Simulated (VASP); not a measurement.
# Ce (Fm-3m) in VASP: notebook

Runs on Ce. Level: LDA. Tasks: single point.

Program: VASP 6.6.1. These are calculated values, not measurements. Logs are shortened: lines on timing, memory, paths and dates and some standing lists are left out, and cuts for length are marked.

## (1) The cell of the first run

The structure is cubic, space group Fm-3m (No. 225). The conventional cell has a = 4.522 Å, b = 4.522 Å, c = 4.522 Å, α = 90.00°, β = 90.00°, γ = 90.00°. Ce (site symmetry m-3m) has 12 Ce at 3.20 Å within 4.2 Å.

## (2) Single point, LDA, collinear spin, ferromagnetic start

Contents of INCAR:

```
SYSTEM = Ce
ALGO = Normal ; EDIFF = 1E-6
ENCUT = 500 ; GGA = CA
GGA_COMPAT = .FALSE. ; ISIF = 2
ISMEAR = 1 ; ISPIN = 2
LASPH = .TRUE. ; LCHARG = .FALSE.
LMAXMIX = 6 ; LORBIT = 11
LREAL = .FALSE. ; LWAVE = .FALSE.
MAGMOM = 1 ; NBANDS = 16
NELM = 200 ; PREC = Accurate
SIGMA = 0.6
```

Contents of KPOINTS:

```
k-points
0
G
  12 12 12
  0 0 0
```

Contents of POSCAR:

```
Ce
1.0
    0.0000000000      2.2611878689      2.2611878689
    2.2611878689      0.0000000000      2.2611878689
    2.2611878689      2.2611878689      0.0000000000
Ce
1
Direct
    0.0000000000      0.0000000000      0.0000000000
```

Potentials or basis: VASP PAW LDA potentials, release 64 (Ce).

Started as:

```sh
$ cat potpaw_LDA.64/Ce/POTCAR > POTCAR
$ mpirun -np 1 vasp_std > vasp.out
```

OUTCAR:

```text
SYSTEM = Ce
   EDIFF = 1E-6
   ENCUT = 500
   GGA = CA
   ISIF = 2
   ISMEAR = 1
   ISPIN = 2
   LASPH = .TRUE.
   LORBIT = 11
   LREAL = .FALSE.
   NELM = 200
   PREC = Accurate

 ion  position               nearest neighbor table
   1  0.000  0.000  0.000-

  LATTYP: Found a face centered cubic cell.
 ALAT       =     4.5223757378

  Lattice vectors:

 A1 = (   0.0000000000,   2.2611878689,   2.2611878689)
 A2 = (   2.2611878689,   0.0000000000,   2.2611878689)
 A3 = (   2.2611878689,   2.2611878689,   0.0000000000)

Analysis of symmetry for initial positions (statically):
=====================================================================
 Subroutine PRICEL returns:
 Original cell was already a primitive cell.

 Routine SETGRP: Setting up the symmetry group for a
 face centered cubic supercell.

 Subroutine GETGRP returns: Found 48 space group operations
 (whereof 48 operations were pure point group operations)
 out of a pool of 48 trial point group operations.

The static configuration has the point symmetry O_h .

Analysis of symmetry for dynamics (positions and initial velocities):
=====================================================================
 Subroutine PRICEL returns:
 Original cell was already a primitive cell.

 Routine SETGRP: Setting up the symmetry group for a
 face centered cubic supercell.

 Subroutine GETGRP returns: Found 48 space group operations
 (whereof 48 operations were pure point group operations)
 out of a pool of 48 trial point group operations.

The dynamic configuration has the point symmetry O_h .

Analysis of structural, dynamic, and magnetic symmetry:
=====================================================================
 Subroutine PRICEL returns:
 Original cell was already a primitive cell.

 Routine SETGRP: Setting up the symmetry group for a
 face centered cubic supercell.

 Subroutine GETGRP returns: Found 48 space group operations
 (whereof 48 operations were pure point group operations)
 out of a pool of 48 trial point group operations.

The overall configuration has the point symmetry O_h .

 Subroutine INISYM returns: Found 48 space group operations
 (whereof 48 operations are pure point group operations),
 and found     1 'primitive' translations

----------------------------------------------------------------------------------------

                                     Primitive cell

  volume of cell :      23.1228

  direct lattice vectors                    reciprocal lattice vectors
     0.000000000  2.261187869  2.261187869    -0.221122715  0.221122715  0.221122715
     2.261187869  0.000000000  2.261187869     0.221122715 -0.221122715  0.221122715
     2.261187869  2.261187869  0.000000000     0.221122715  0.221122715 -0.221122715

  length of vectors
     3.197802551  3.197802551  3.197802551     0.382995777  0.382995777  0.382995777

  position of ions in fractional coordinates (direct lattice)
     0.000000000  0.000000000  0.000000000

  ion indices of the primitive-cell ions
   primitive index   ion index
                 1           1

----------------------------------------------------------------------------------------

 KPOINTS: k-points

Automatic generation of k-mesh.
 Grid dimensions read from file:
 generate k-points for:   12   12   12

 Generating k-lattice:

  Cartesian coordinates                     Fractional coordinates (reciprocal lattice)
    -0.018426893  0.018426893  0.018426893     0.083333333  0.000000000  0.000000000
     0.018426893 -0.018426893  0.018426893     0.000000000  0.083333333  0.000000000
     0.018426893  0.018426893 -0.018426893     0.000000000  0.000000000  0.083333333

  Length of vectors
     0.031916315  0.031916315  0.031916315

  Shift w.r.t. Gamma in fractional coordinates (k-lattice)
     0.000000000  0.000000000  0.000000000

 Subroutine IBZKPT returns following result:
 ===========================================

 Found     72 irreducible k-points:

 Following reciprocal coordinates:
            Coordinates               Weight
  0.000000  0.000000  0.000000      1.000000
  0.083333  0.000000  0.000000      8.000000
  0.166667  0.000000  0.000000      8.000000
  0.250000  0.000000  0.000000      8.000000
  0.333333  0.000000  0.000000      8.000000
  0.416667  0.000000  0.000000      8.000000
[... 16 lines left out ...]
  0.500000  0.166667  0.000000     24.000000
 -0.416667  0.166667  0.000000     24.000000
 [... further k-points ...]
   k-points           NKPTS =     72   k-points in BZ     NKDIM =     72   number of bands    NBANDS=     16
   number of dos      NEDOS =    301   number of ions     NIONS =      1
   total plane-waves  NPLWV =  13824
   dimension x,y,z NGX =    24 NGY =   24 NGZ =   24
   dimension x,y,z NGXF=    48 NGYF=   48 NGZF=   48
   ions per type =               1
   NGX,Y,Z   is equivalent  to a cutoff of  12.48, 12.48, 12.48 a.u.
   NGXF,Y,Z  is equivalent  to a cutoff of  24.95, 24.95, 24.95 a.u.
 SYSTEM =  Ce
   PREC   = accura    normal or accurate (medium, high low for compatibility)
   ISTART =      0    job   : 0-new  1-cont  2-samecut
   ICHARG =      2    charge: 1-file 2-atom 10-const
   ISPIN  =      2    spin polarized calculation?
   LNONCOLLINEAR =      F non collinear calculations
   LSORBIT =      F    spin-orbit coupling
   LASPH  =      T    aspherical Exc in radial PAW
   ENCUT  =  500.0 eV  36.75 Ry    6.06 a.u.   5.83  5.83  5.83*2*pi/ulx,y,z
   NELM   =    200;   NELMIN=  2; NELMDL= -5     # of ELM steps
   EDIFF  = 0.1E-05   stopping-criterion for ELM
   LREAL  =      F    real-space projection
   EDIFFG = 0.1E-04   stopping-criterion for IOM
   NSW    =      0    number of steps for IOM
   IBRION =     -1    ionic relax: 0-MD 1-quasi-New 2-CG
   NFREE  =      0    steps in history (QN), initial steepest desc. (CG)
   ISIF   =      2    stress and relaxation
   ISYM   =      2    0-nonsym 1-usesym 2-fastsym
   POTIM  = 0.5000    time-step for ionic-motion
   TEBEG  =    0.0;   TEEND  =   0.0 temperature during run
   PSTRESS=    0.0 pullay stress
   NELECT =      12.0000    total number of electrons
   NUPDOWN=      -1.0000    fix difference up-down
   EMIN   =  10.00;   EMAX   =-10.00  energy-range for DOS
   EFERMI =   0.00;   METHOD = LEGACY
   ISMEAR =     1;   SIGMA  =   0.60  broadening in eV -4-tet -1-fermi 0-gaus
   EFERMI_NEDOS =   21; number of points for ismear=-14 and -15
   IALGO  =     38    algorithm
   IMIX   =      4    mixing-type and parameters
     AMIX     =   0.40;   BMIX     =  1.00
     AMIX_MAG =   1.60;   BMIX_MAG =  1.00
  volume/ion in A,a.u.               =      23.12       156.04
  Fermi-wavevector in a.u.,A,eV,Ry     =   1.315594  2.486112 23.548800  1.730788
  Thomas-Fermi vector in A             =   2.445766
   LORBIT       =     11    0 simple, 1 ext, 2 COOP (PROOUT), +10 PAW based schemes
   GGA     = CA    functional components
   LHFCALC =     F    Hartree Fock is set to
   AEXX    =    0.0000 exact exchange contribution
   IVDW    =     0    specifies the selected vdW correction
   LEPSILON=     F    determine dielectric tensor
   LRPA    =     F    only Hartree local field effects (RPA)
 spin polarized calculation
 Methfessel and Paxton  Order N= 1 SIGMA  =   0.60
  energy-cutoff  :      500.00
  volume of cell :       23.12
 maximum number of plane-waves:       604
   NGX = 11   NGY = 11   NGZ = 11

 number of electron      11.9999999 magnetization      -0.0988880

 number of electron      12.0000000 magnetization       0.0009300

 Free energy of the ion-electron system (eV)
  ---------------------------------------------------
  ext. energy  EPLUGINS =         0.00000000
  ---------------------------------------------------
  free energy    TOTEN  =        -6.82191945 eV

  energy without entropy =       -7.00397860  energy(sigma->0) =       -6.88260583

 E-fermi :  10.6946     XC(G=0): -12.1696

 val. band max:       10.6940009785   @ k =  -0.2500   0.4167   0.1667
 cond. band min:      10.7110669952   @ k =   0.2500   0.0833   0.0000
 fundamental gap:      0.0170660167
 Fermi energy:        10.6946216486

 spin component 1

 k-point     1 :       0.0000    0.0000    0.0000
  band No.  band energies     occupation
      1     -24.1207      1.00000
      2      -4.5889      1.00000
      3      -4.5889      1.00000
      4      -4.5889      1.00000
      5       8.3175      1.00000
      6      10.3232      0.92839
[... 8 lines left out ...]
     15      12.4091     -0.00020
     16      16.4210     -0.00000

 k-point     2 :       0.0833    0.0000    0.0000
  band No.  band energies     occupation
      1     -24.0702      1.00000
      2      -4.9259      1.00000
      3      -4.6257      1.00000
      4      -4.6257      1.00000
      5       8.6877      1.00001
      6      10.2113      0.99147
[... 8 lines left out ...]
     15      12.7961     -0.00000
     16      16.2742     -0.00000

 k-point     3 :       0.1667    0.0000    0.0000
  band No.  band energies     occupation
      1     -23.9270      1.00000
      2      -5.7714      1.00000
      3      -4.7242      1.00000
      4      -4.7242      1.00000
      5       9.2391      1.00160
      6      10.2962      0.94667
[... 8 lines left out ...]
     15      13.2552     -0.00000
     16      16.1503     -0.00000
[... 362 lines left out ...]
 k-point    23 :       0.5000    0.1667    0.0000
  band No.  band energies     occupation
      1     -23.2063      1.00000
      2      -8.2461      1.00000
      3      -5.8240      1.00000
      4      -5.3613      1.00000
      5       9.1092      1.00060
      6      10.1530      1.01187
[... 8 lines left out ...]
     15      14.7132     -0.00000
     16      19.9766     -0.00000

 k-point    24 :      -0.4167    0.1667    0.0000
  band No.  band energies     occupation
      1     -23.1897      1.00000
      2      -8.2871      1.00000
      3      -5.9677      1.00000
      4      -5.2657      1.00000
      5       9.2922      1.00232
      6      10.0589      1.03026
[... 8 lines left out ...]
     15      15.0620     -0.00000
     16      18.9530     -0.00000

 [... further k-points ...]

 spin component 2

 k-point     1 :       0.0000    0.0000    0.0000
  band No.  band energies     occupation
      1     -24.1204      1.00000
      2      -4.5886      1.00000
      3      -4.5886      1.00000
      4      -4.5886      1.00000
      5       8.3176      1.00000
      6      10.3234      0.92826
[... 8 lines left out ...]
     15      12.4093     -0.00020
     16      16.4211     -0.00000

 k-point     2 :       0.0833    0.0000    0.0000
  band No.  band energies     occupation
      1     -24.0699      1.00000
      2      -4.9257      1.00000
      3      -4.6255      1.00000
      4      -4.6255      1.00000
      5       8.6878      1.00001
      6      10.2114      0.99140
[... 8 lines left out ...]
     15      12.7963     -0.00000
     16      16.2744     -0.00000

 k-point     3 :       0.1667    0.0000    0.0000
  band No.  band energies     occupation
      1     -23.9268      1.00000
      2      -5.7712      1.00000
      3      -4.7239      1.00000
      4      -4.7239      1.00000
      5       9.2392      1.00160
      6      10.2964      0.94657
[... 8 lines left out ...]
     15      13.2554     -0.00000
     16      16.1505     -0.00000
[... 362 lines left out ...]
 k-point    23 :       0.5000    0.1667    0.0000
  band No.  band energies     occupation
      1     -23.2060      1.00000
      2      -8.2459      1.00000
      3      -5.8237      1.00000
      4      -5.3610      1.00000
      5       9.1094      1.00060
      6      10.1531      1.01182
[... 8 lines left out ...]
     15      14.7134     -0.00000
     16      19.9768     -0.00000

 k-point    24 :      -0.4167    0.1667    0.0000
  band No.  band energies     occupation
      1     -23.1895      1.00000
      2      -8.2869      1.00000
      3      -5.9675      1.00000
      4      -5.2655      1.00000
      5       9.2923      1.00232
      6      10.0591      1.03024
[... 8 lines left out ...]
     15      15.0622     -0.00000
     16      18.9532     -0.00000

 [... further k-points ...]

------------------------ aborting loop because EDIFF is reached ----------------------------------------

  FORCE on cell =-STRESS in cart. coord.  units (eV):
  Direction    XX          YY          ZZ          XY          YZ          ZX
  --------------------------------------------------------------------------------------
  -------------------------------------------------------------------------------------
  Total       -0.2843131     -0.2843131     -0.2843131      0.0000000      0.0000000      0.0000000
  in kB      -19.7000603    -19.7000603    -19.7000603      0.0000000      0.0000000      0.0000000
  external PRESSURE =     -19.7000603 kB  Pullay stress =       0.0000000 kB

 VOLUME and BASIS-vectors are now :
 -----------------------------------------------------------------------------
  energy-cutoff  :      500.00
  volume of cell :       23.12
      direct lattice vectors                 reciprocal lattice vectors
     0.000000000  2.261187869  2.261187869    -0.221122715  0.221122715  0.221122715
     2.261187869  0.000000000  2.261187869     0.221122715 -0.221122715  0.221122715
     2.261187869  2.261187869  0.000000000     0.221122715  0.221122715 -0.221122715

 POSITION                                       TOTAL-FORCE (eV/Angst)
 -----------------------------------------------------------------------------------
      0.00000      0.00000      0.00000         0.000000      0.000000      0.000000
 -----------------------------------------------------------------------------------
    total drift:                                0.000000      0.000000      0.000000

  FREE ENERGIE OF THE ION-ELECTRON SYSTEM (eV)
  ---------------------------------------------------
  free  energy   TOTEN  =        -6.8219194497 eV

  energy  without entropy=       -7.0039785990  energy(sigma->0) =       -6.88260583

 total charge

# of ion       s       p       d       f       tot
--------------------------------------------------
    1        2.087   5.533   1.398   1.130  10.148

 magnetization (x)

# of ion       s       p       d       f       tot
--------------------------------------------------
    1        0.000   0.000   0.000   0.000   0.000
```

It took 38 s on 1 thread of Intel Xeon (Emerald Rapids), shared host; peak memory 0.18 GiB.

Results:

* Free energy: -6.8219 eV
* Pressure: -2.0 GPa
* Band gap on the k mesh: zero (filled and empty bands overlap)
* Net moment: 0.00 μB per cell
* Valence electrons inside the program's atomic spheres: Ce 10.15

Caveat: the magnetic or orbital state may not be the lowest; so wide a smearing shifts energies and pressures; the moments typed at the start vanished in this run; spin-orbit coupling is left out, which moves the levels of the heavy elements; semilocal functionals describe open f shells poorly, which spoils levels, moments and volumes. The state reached can hang on the start; a lower one may exist.

## (3) Single point, LDA, collinear spin, ferromagnetic start

Contents of INCAR:

```
SYSTEM = Ce
  PREC = Accurate
  ENCUT = 500
  EDIFF = 1E-6
  ISMEAR = -1
  SIGMA = 1.0
  LREAL = .False.
  LASPH = .True.
  NELM = 200
  ALGO = Normal
  ISIF = 2
  LWAVE = .False.
  LCHARG = .False.
  ISPIN = 2
  MAGMOM = 1
  LORBIT = 11
  LMAXMIX = 6
  NBANDS = 16
  GGA_COMPAT = .False.
```

Contents of KPOINTS:

```
regular mesh
0
Gamma
  12 12 12
  0 0 0
```

POSCAR is that of step 2.

Potentials or basis: VASP PAW LDA potentials, release 64 (Ce).

Started as:

```sh
$ cat potpaw_LDA.64/Ce/POTCAR > POTCAR
$ mpirun -np 1 vasp_std > vasp.out
```

Wall time 25 s (1 thread of Intel Xeon (Emerald Rapids), shared host); peak memory 0.17 GiB.

The run converged. Its results:

* Free energy: -10.9111 eV
* Pressure: 21.3 GPa
* Band gap on the k mesh: zero (filled and empty bands overlap)
* Net moment: 0.00 μB per cell
* Valence electrons inside the program's atomic spheres: Ce 10.29

Levels at points of the mesh, in eV from the Fermi level:
Spin up:
```csv
k point,band 2,band 3,band 4,band 5,band 6,band 7,band 8,band 9,band 10,band 11
"(0.00, 0.00, 0.00)",-14.57,-14.57,-14.57,-2.23,0.95,1.93,1.93,1.93,1.96,1.96
"(0.50, 0.00, 0.00)",-18.82,-15.11,-15.11,-2.10,1.02,1.51,1.51,2.09,2.09,2.60
"(0.50, 0.50, 0.00)",-18.49,-16.12,-16.12,-3.36,-2.65,2.18,2.35,2.35,2.52,2.77
```
Spin down:
```tsv
k point	band 2	band 3	band 4	band 5	band 6	band 7	band 8	band 9	band 10	band 11
(0.00, 0.00, 0.00)	-14.56	-14.56	-14.56	-2.23	0.95	1.93	1.93	1.93	1.96	1.96
(0.50, 0.00, 0.00)	-18.82	-15.11	-15.11	-2.10	1.02	1.51	1.51	2.09	2.09	2.60
(0.50, 0.50, 0.00)	-18.49	-16.12	-16.12	-3.36	-2.65	2.18	2.35	2.35	2.52	2.77
```

Caveat: the magnetic or orbital state may not be the lowest; the cell stands under pressure; so wide a smearing shifts energies and pressures; the moments typed at the start vanished in this run; spin-orbit coupling is left out, which moves the levels of the heavy elements; semilocal functionals describe open f shells poorly, which spoils levels, moments and volumes.

## (4) Single point, LDA, collinear spin, ferromagnetic start

Contents of INCAR:

```
ALGO = Normal ; EDIFF = 1E-6
ENCUT = 500 ; GGA = CA
GGA_COMPAT = F ; ISIF = 2
ISMEAR = -1 ; ISPIN = 2
LASPH = T ; LCHARG = T
LELF = T ; LMAXMIX = 6
LORBIT = 11 ; LREAL = F
LVHAR = T ; LWAVE = F
MAGMOM = 1 ; NBANDS = 16
NELM = 200 ; PREC = Accurate
SIGMA = 0.2
```

Contents of KPOINTS:

```
k-points
0
Gamma
  12 12 12
```

POSCAR is that of step 3.

Started as:

```sh
$ cat potpaw_LDA.64/Ce/POTCAR > POTCAR
$ mpirun -np 1 vasp_std > vasp.out
```

Run time: 58 s. Hardware: 1 thread of Intel Xeon 8481C, shared host; peak memory 0.17 GiB.

The run converged. Its results:

| Quantity | Value |
| --- | --- |
| Free energy | -7.0716 eV |
| Pressure | 1.1 GPa |
| Band gap on the k mesh | zero (filled and empty bands overlap) |
| Net moment | 0.00 μB per cell |
| Valence electrons inside the program's atomic spheres | Ce 10.16 |

Levels at points of the mesh, in eV from the Fermi level:
Spin up:
```csv
k point,band 3,band 4,band 5,band 6,band 7,band 8,band 9,band 10
"(0.00, 0.00, 0.00)",-15.21,-15.21,-2.36,-0.21,0.57,0.57,0.57,1.53
"(0.50, 0.00, 0.00)",-15.72,-15.72,-2.23,-0.12,0.66,0.66,1.11,1.34
"(0.50, 0.50, 0.00)",-16.68,-16.68,-3.41,-2.76,0.71,0.89,0.89,1.03
```
Spin down:
| k point | band 4 | band 5 | band 6 | band 7 | band 8 | band 9 |
| --- | --- | --- | --- | --- | --- | --- |
| (0.00, 0.00, 0.00) | -15.21 | -2.36 | -0.21 | 0.57 | 0.57 | 0.57 |
| (0.50, 0.00, 0.00) | -15.72 | -2.23 | -0.12 | 0.66 | 0.66 | 1.11 |
| (0.50, 0.50, 0.00) | -16.68 | -3.41 | -2.76 | 0.71 | 0.89 | 0.89 |

Caveat: the magnetic or orbital state may not be the lowest; the moments typed at the start vanished in this run; spin-orbit coupling is left out, which moves the levels of the heavy elements; semilocal functionals describe open f shells poorly, which spoils levels, moments and volumes. The state reached can hang on the start; a lower one may exist.

[end of part 1 of 2]

The gap in the log of VASP goes by the Fermi energy; the results here count the filled bands.